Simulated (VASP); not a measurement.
# MoS2 in VASP: further runs

The runs below take MoS2 through single point, with PBE, r2SCAN.

All numbers are computed with VASP 6.6.1; they aren't measurements. Logs are shortened: lines on timing, memory, paths and dates and some standing lists are left out, and cuts for length are marked.

### 1 The cell of the first run

The cell holds a slab with vacuum, 3 atoms: a = 3.214 Å, b = 3.214 Å, c = 30.103 Å, α = 90.00°, β = 90.00°, γ = 120.00°.

### 2 Single point, PBE

Contents of INCAR:

```
SYSTEM = MoS2
ALGO = Normal ; DIPOL = 0.5 0.5 0.299
EDIFF = 1E-6 ; ENCUT = 400
GGA = PE ; GGA_COMPAT = .FALSE.
IDIPOL = 3 ; ISIF = 2
ISMEAR = -1 ; LASPH = .TRUE.
LCHARG = .FALSE. ; LDIPOL = .TRUE.
LREAL = .FALSE. ; LWAVE = .FALSE.
NBANDS = 20 ; NELM = 120
NELMDL = -8 ; PREC = Accurate
SIGMA = 0.02
```

Contents of KPOINTS:

```
k-points
0
G
  9 9 1
  0 0 0
```

Contents of POSCAR:

```
MoS2
1.0
    3.2137650255      0.0000000000      0.0000000000
   -1.6068825128      2.7832021538      0.0000000000
    0.0000000000      0.0000000000     30.1028110312
Mo S
1 2
Direct
    0.0000000000      0.0000000000      0.2989754010
    0.3333333333      0.6666666667      0.3506585533
    0.6666666667      0.3333333333      0.2472922487
```

Potentials or basis: VASP PAW PBE potentials, release 64 (Mo_sv, S).

On the command line:

```sh
cat potpaw_PBE.64/Mo_sv/POTCAR potpaw_PBE.64/S/POTCAR > POTCAR
mpirun -np 1 vasp_std > vasp.out
```

OUTCAR:

```text
SYSTEM = MoS2
   EDIFF = 1E-6
   ENCUT = 400
   GGA = PE
   ISIF = 2
   ISMEAR = -1
   LASPH = .TRUE.
   LREAL = .FALSE.
   NELM = 120
   NELMDL = -8
   PREC = Accurate

 ion  position               nearest neighbor table
   1  0.000  0.000  0.299-   2 2.42   3 2.42   2 2.42   3 2.42   3 2.42   2 2.42
   2  0.333  0.667  0.351-   1 2.42   1 2.42   1 2.42
   3  0.667  0.333  0.247-   1 2.42   1 2.42   1 2.42

  LATTYP: Found a hexagonal cell.
 ALAT       =     3.2137650255
 C/A-ratio  =     9.3668363407

  Lattice vectors:

 A1 = (   3.2137650255,   0.0000000000,   0.0000000000)
 A2 = (  -1.6068825128,   2.7832021538,   0.0000000000)
 A3 = (   0.0000000000,   0.0000000000,  30.1028110312)

Analysis of symmetry for initial positions (statically):
=====================================================================
 Subroutine PRICEL returns:
 Original cell was already a primitive cell.

 Routine SETGRP: Setting up the symmetry group for a
 hexagonal supercell.

 Subroutine GETGRP returns: Found 12 space group operations
 (whereof  6 operations were pure point group operations)
 out of a pool of 24 trial point group operations.

The static configuration has the point symmetry C_3v.
 The point group associated with its full space group is D_3d.

Analysis of symmetry for dynamics (positions and initial velocities):
=====================================================================
 Subroutine PRICEL returns:
 Original cell was already a primitive cell.

 Routine SETGRP: Setting up the symmetry group for a
 hexagonal supercell.

 Subroutine GETGRP returns: Found 12 space group operations
 (whereof  6 operations were pure point group operations)
 out of a pool of 24 trial point group operations.

The dynamic configuration has the point symmetry C_3v.
 The point group associated with its full space group is D_3d.

 Subroutine INISYM returns: Found 12 space group operations
 (whereof  6 operations are pure point group operations),
 and found     1 'primitive' translations

----------------------------------------------------------------------------------------

                                     Primitive cell

  volume of cell :     269.2563

  direct lattice vectors                    reciprocal lattice vectors
     3.213765025  0.000000000  0.000000000     0.311161517  0.179649186  0.000000000
    -1.606882513  2.783202154  0.000000000     0.000000000  0.359298371  0.000000000
     0.000000000  0.000000000 30.102811031     0.000000000  0.000000000  0.033219489

  length of vectors
     3.213765025  3.213765025 30.102811031     0.359298371  0.359298371  0.033219489

  position of ions in fractional coordinates (direct lattice)
     0.000000000  0.000000000  0.298975401
     0.333333333  0.666666667  0.350658553
     0.666666667  0.333333333  0.247292249

  ion indices of the primitive-cell ions
   primitive index   ion index
                 1           1
                 2           2
                 3           3

----------------------------------------------------------------------------------------

 KPOINTS: k-points

Automatic generation of k-mesh.
 Grid dimensions read from file:
 generate k-points for:    9    9    1

 Generating k-lattice:

  Cartesian coordinates                     Fractional coordinates (reciprocal lattice)
     0.034573502  0.019961021  0.000000000     0.111111111 -0.000000000  0.000000000
     0.000000000  0.039922041  0.000000000     0.000000000  0.111111111  0.000000000
     0.000000000  0.000000000  0.033219489     0.000000000  0.000000000  1.000000000

  Length of vectors
     0.039922041  0.039922041  0.033219489

  Shift w.r.t. Gamma in fractional coordinates (k-lattice)
     0.000000000  0.000000000  0.000000000

 Subroutine IBZKPT returns following result:
 ===========================================

 Found     12 irreducible k-points:

 Following reciprocal coordinates:
            Coordinates               Weight
  0.000000  0.000000  0.000000      1.000000
  0.111111  0.000000  0.000000      6.000000
  0.222222  0.000000  0.000000      6.000000
  0.333333 -0.000000  0.000000      6.000000
  0.444444  0.000000  0.000000      6.000000
  0.111111  0.111111  0.000000      6.000000
  0.222222  0.111111  0.000000     12.000000
  0.333333  0.111111  0.000000     12.000000
  0.444444  0.111111  0.000000      6.000000
  0.222222  0.222222  0.000000      6.000000
  0.333333  0.222222  0.000000     12.000000
  0.333333  0.333333  0.000000      2.000000
   k-points           NKPTS =     12   k-points in BZ     NKDIM =     12   number of bands    NBANDS=     20
   number of dos      NEDOS =    301   number of ions     NIONS =      3
   total plane-waves  NPLWV = 112896
   dimension x,y,z NGX =    24 NGY =   24 NGZ =  196
   dimension x,y,z NGXF=    48 NGYF=   48 NGZF=  392
   ions per type =               1   2
   NGX,Y,Z   is equivalent  to a cutoff of  12.42, 12.42, 10.82 a.u.
   NGXF,Y,Z  is equivalent  to a cutoff of  24.83, 24.83, 21.65 a.u.
 SYSTEM =  MoS2
   PREC   = accura    normal or accurate (medium, high low for compatibility)
   ISTART =      0    job   : 0-new  1-cont  2-samecut
   ICHARG =      2    charge: 1-file 2-atom 10-const
   ISPIN  =      1    spin polarized calculation?
   LNONCOLLINEAR =      F non collinear calculations
   LSORBIT =      F    spin-orbit coupling
   LASPH  =      T    aspherical Exc in radial PAW
   ENCUT  =  400.0 eV  29.40 Ry    5.42 a.u.   5.24  5.24 49.09*2*pi/ulx,y,z
   NELM   =    120;   NELMIN=  2; NELMDL= -8     # of ELM steps
   EDIFF  = 0.1E-05   stopping-criterion for ELM
   LREAL  =      F    real-space projection
   EDIFFG = 0.1E-04   stopping-criterion for IOM
   NSW    =      0    number of steps for IOM
   IBRION =     -1    ionic relax: 0-MD 1-quasi-New 2-CG
   NFREE  =      0    steps in history (QN), initial steepest desc. (CG)
   ISIF   =      2    stress and relaxation
   ISYM   =      2    0-nonsym 1-usesym 2-fastsym
   POTIM  = 0.5000    time-step for ionic-motion
   TEBEG  =    0.0;   TEEND  =   0.0 temperature during run
   PSTRESS=    0.0 pullay stress
   NELECT =      26.0000    total number of electrons
   NUPDOWN=      -1.0000    fix difference up-down
   EMIN   =  10.00;   EMAX   =-10.00  energy-range for DOS
   EFERMI =   0.00;   METHOD = LEGACY
   ISMEAR =    -1;   SIGMA  =   0.02  broadening in eV -4-tet -1-fermi 0-gaus
   EFERMI_NEDOS =   21; number of points for ismear=-14 and -15
   IALGO  =     38    algorithm
   IMIX   =      4    mixing-type and parameters
     AMIX     =   0.40;   BMIX     =  1.00
     AMIX_MAG =   1.60;   BMIX_MAG =  1.00
  volume/ion in A,a.u.               =      89.75       605.68
  Fermi-wavevector in a.u.,A,eV,Ry     =   0.751065  1.419306  7.675020  0.564098
  Thomas-Fermi vector in A             =   1.847960
   LORBIT       =      0    0 simple, 1 ext, 2 COOP (PROOUT), +10 PAW based schemes
   GGA     = PE    functional components
   LHFCALC =     F    Hartree Fock is set to
   AEXX    =    0.0000 exact exchange contribution
   IVDW    =     0    specifies the selected vdW correction
   LEPSILON=     F    determine dielectric tensor
   LRPA    =     F    only Hartree local field effects (RPA)
 non-spin polarized calculation
  energy-cutoff  :      400.00
  volume of cell :      269.26
 maximum number of plane-waves:      4925
 NGX is ok and might be reduce to    24
   NGX = 11   NGY = 11   NGZ = 99

 dipolmoment           0.000000      0.000000     -0.000004 electrons x Angstroem

 number of electron      26.0000002 magnetization

 dipolmoment           0.000000      0.000000      0.000000 electrons x Angstroem

 Free energy of the ion-electron system (eV)
  ---------------------------------------------------
  ext. energy  EPLUGINS =         0.00000000
  ---------------------------------------------------
  free energy    TOTEN  =       -21.00975684 eV

  energy without entropy =      -21.00972721  energy(sigma->0) =      -21.00974203

 E-fermi :  -2.5897     XC(G=0):  -2.5377

 val. band max:       -2.7543015450   @ k =   0.3333   0.2222   0.0000
 cond. band min:      -2.4298890563   @ k =   0.1111   0.0000   0.0000
 fundamental gap:      0.3244124887
 Fermi energy:        -2.5896868847

 k-point     1 :       0.0000    0.0000    0.0000
  band No.  band energies     occupation
      1     -64.3567      2.00000
      2     -38.3824      2.00000
      3     -38.3617      2.00000
      4     -38.3617      2.00000
      5     -17.3275      2.00000
      6     -16.1410      2.00000
[... 12 lines left out ...]
     19       2.1132      0.00000
     20       2.6023      0.00000

 k-point     2 :       0.1111    0.0000    0.0000
  band No.  band energies     occupation
      1     -64.3528      2.00000
      2     -38.4023      2.00000
      3     -38.3746      2.00000
      4     -38.3711      2.00000
      5     -17.1419      2.00000
      6     -16.0893      2.00000
[... 12 lines left out ...]
     19       2.3824      0.00000
     20       2.8466      0.00000

 k-point     3 :       0.2222    0.0000    0.0000
  band No.  band energies     occupation
      1     -64.3430      2.00000
      2     -38.5028      2.00000
      3     -38.3945      2.00000
      4     -38.3546      2.00000
      5     -16.6396      2.00000
      6     -15.9459      2.00000
[... 12 lines left out ...]
     19       3.1320      0.00000
     20       3.5642      0.00000

 k-point     4 :       0.3333   -0.0000    0.0000
  band No.  band energies     occupation
      1     -64.3319      2.00000
      2     -38.6155      2.00000
      3     -38.4209      2.00000
      4     -38.3317      2.00000
      5     -16.0709      2.00000
      6     -15.6639      2.00000
[... 12 lines left out ...]
     19       3.9240      0.00000
     20       4.1147      0.00000

 k-point     5 :       0.4444    0.0000    0.0000
  band No.  band energies     occupation
      1     -64.3246      2.00000
      2     -38.6877      2.00000
      3     -38.4381      2.00000
      4     -38.3166      2.00000
      5     -15.8630      2.00000
      6     -15.1967      2.00000
[... 12 lines left out ...]
     19       3.5474      0.00000
     20       4.7831      0.00000

 k-point     6 :       0.1111    0.1111    0.0000
  band No.  band energies     occupation
      1     -64.3460      2.00000
      2     -38.4689      2.00000
      3     -38.3912      2.00000
      4     -38.3605      2.00000
      5     -16.7951      2.00000
      6     -15.9938      2.00000
[... 12 lines left out ...]
     19       2.8904      0.00000
     20       3.3261      0.00000

 k-point     7 :       0.2222    0.1111    0.0000
  band No.  band energies     occupation
      1     -64.3355      2.00000
      2     -38.5671      2.00000
      3     -38.4243      2.00000
      4     -38.3390      2.00000
      5     -16.2164      2.00000
      6     -15.8178      2.00000
[... 12 lines left out ...]
     19       3.8090      0.00000
     20       4.2750      0.00000

 k-point     8 :       0.3333    0.1111    0.0000
  band No.  band energies     occupation
      1     -64.3263      2.00000
      2     -38.6517      2.00000
      3     -38.4538      2.00000
      4     -38.3202      2.00000
      5     -15.8287      2.00000
      6     -15.4187      2.00000
[... 12 lines left out ...]
     19       4.0109      0.00000
     20       4.8737      0.00000

 k-point     9 :       0.4444    0.1111    0.0000
  band No.  band energies     occupation
      1     -64.3226      2.00000
      2     -38.6847      2.00000
      3     -38.4654      2.00000
      4     -38.3126      2.00000
      5     -15.7538      2.00000
      6     -15.1288      2.00000
[... 12 lines left out ...]
     19       3.9712      0.00000
     20       5.3901      0.00000

 k-point    10 :       0.2222    0.2222    0.0000
  band No.  band energies     occupation
      1     -64.3270      2.00000
      2     -38.6207      2.00000
      3     -38.4771      2.00000
      4     -38.3216      2.00000
      5     -15.6687      2.00000
      6     -15.6573      2.00000
[... 12 lines left out ...]
     19       4.5691      0.00000
     20       4.8574      0.00000

 k-point    11 :       0.3333    0.2222    0.0000
  band No.  band energies     occupation
      1     -64.3214      2.00000
      2     -38.6458      2.00000
      3     -38.5211      2.00000
      4     -38.3102      2.00000
      5     -15.5446      2.00000
      6     -15.2530      2.00000
[... 12 lines left out ...]
     19       4.4880      0.00000
     20       5.4635      0.00000

 k-point    12 :       0.3333    0.3333    0.0000
  band No.  band energies     occupation
      1     -64.3194      2.00000
      2     -38.5957      2.00000
      3     -38.5957      2.00000
      4     -38.3063      2.00000
      5     -15.3091      2.00000
      6     -15.3091      2.00000
[... 12 lines left out ...]
     19       5.6683      0.00000
     20       5.6683      0.00000

------------------------ aborting loop because EDIFF is reached ----------------------------------------

 vacuum level on the upper side and lower side of the slab       (xc-potential included)        -0.008        -0.008

  FORCE on cell =-STRESS in cart. coord.  units (eV):
  Direction    XX          YY          ZZ          XY          YZ          ZX
  --------------------------------------------------------------------------------------
  -------------------------------------------------------------------------------------
  Total       -0.1240693     -0.1240693      0.6898329      0.0000000      0.0000000      0.0000000
  in kB       -0.7382592     -0.7382592      4.1047674      0.0000000      0.0000000      0.0000000
  external PRESSURE =       0.8760830 kB  Pullay stress =       0.0000000 kB

 VOLUME and BASIS-vectors are now :
 -----------------------------------------------------------------------------
  energy-cutoff  :      400.00
  volume of cell :      269.26
      direct lattice vectors                 reciprocal lattice vectors
     3.213765025  0.000000000  0.000000000     0.311161517  0.179649186  0.000000000
    -1.606882513  2.783202154  0.000000000     0.000000000  0.359298371  0.000000000
     0.000000000  0.000000000 30.102811031     0.000000000  0.000000000  0.033219489

 POSITION                                       TOTAL-FORCE (eV/Angst)
 -----------------------------------------------------------------------------------
      0.00000      0.00000      9.00000        -0.000000     -0.000000     -0.000000
     -0.00000      1.85547     10.55581         0.000000      0.000000      0.260963
      1.60688      0.92773      7.44419         0.000000      0.000000     -0.260963
 -----------------------------------------------------------------------------------
    total drift:                               -0.000000     -0.000000      0.000025

  FREE ENERGIE OF THE ION-ELECTRON SYSTEM (eV)
  ---------------------------------------------------
  free  energy   TOTEN  =       -21.0097568449 eV

  energy  without entropy=      -21.0097272103  energy(sigma->0) =      -21.00974203

 vacuum level on the upper side and lower side of the slab         2.540         2.540
```

Wall time 2.7 min (1 thread of Intel Xeon 8259CL, shared host); peak memory 0.32 GiB.

Results:

| Quantity | Value |
| --- | --- |
| Free energy | -21.0098 eV |
| Largest force | 0.261 eV/Å |
| Band gap on the k mesh | zero (bands 13 and 14 overlap by 0.88 eV) |

Forces on the atoms (eV/Å):
```
Mo   0.000  0.000  0.000
S    0.000  0.000  0.261
S    0.000  0.000 -0.261
```

Levels at points of the mesh, in eV from the Fermi level:
| k point | band 10 | band 11 | band 12 | band 13 | band 14 | band 15 | band 16 | band 17 |
| --- | --- | --- | --- | --- | --- | --- | --- | --- |
| (0.00, 0.00, 0.00) | -2.82 | -0.92 | -0.92 | -0.71 | -0.30 | -0.30 | 3.27 | 3.27 |

(Part 1 of 2 ends here.)
